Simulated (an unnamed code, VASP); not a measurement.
# SnO2 in VASP and in the unnamed code

```
Sn O
1.0
     4.82773    0.00000    0.00000
     0.00000    4.82773    0.00000
     0.00000    0.00000    3.23774
Sn O
2 4
Direct
  0.00000 0.00000 0.00000
  0.50000 0.50000 0.50000
  0.30658 0.30658 0.00000
  0.80658 0.19342 0.50000
  0.19342 0.80658 0.50000
  0.69342 0.69342 0.00000
```

Alike in both runs: functional PBE; k mesh 6 × 6 × 8; occupations gaussian, width 0.05 eV; no spin polarisation.

The unnamed code relaxed the structure, and its values are those at the end. VASP's run is a single point on that final structure, the one shown.

```csv
,VASP,unnamed code
version,VASP 6.6.1,unnamed code
potentials or method,"VASP PAW PBE potentials, release 64 (Sn_d, O)","scalar-relativistic, plane waves, PAW"
plane-wave cutoff (eV),520,420
valence electrons in the cell,52,52
```

```csv
,VASP,unnamed code,unnamed code less VASP
gap on the k mesh at the Fermi level (eV),0.67,0.68,+0.012
least direct gap on the mesh (eV),0.67,0.68,+0.012
pressure (GPa),0.6,0.0,-0.61
rms of the force components (eV/Å),0.008,0.000,-0.0079
```

With one functional, cell and mesh, what is left measures potentials, basis and numerics.

Time and hardware:

|  | VASP | unnamed code |
| --- | --- | --- |
| wall time | not given | 19 s |
| run on | 1 core | 8 threads |
| processor | AMD EPYC 9R45 (Zen 5) | not recorded |
| launch command | `mpirun -np 1 vasp_std > vasp.out` | `dft run input.yaml --threads 8 --pin off --max-ram 12288MiB --backend cpu --events-out ev --progress --plain --runs-dir out` |

Each time is that of a single run on a host shared with other jobs, which can slow it. The unnamed code's time covers its whole relaxation, of 8 steps. The unnamed code was a development build.
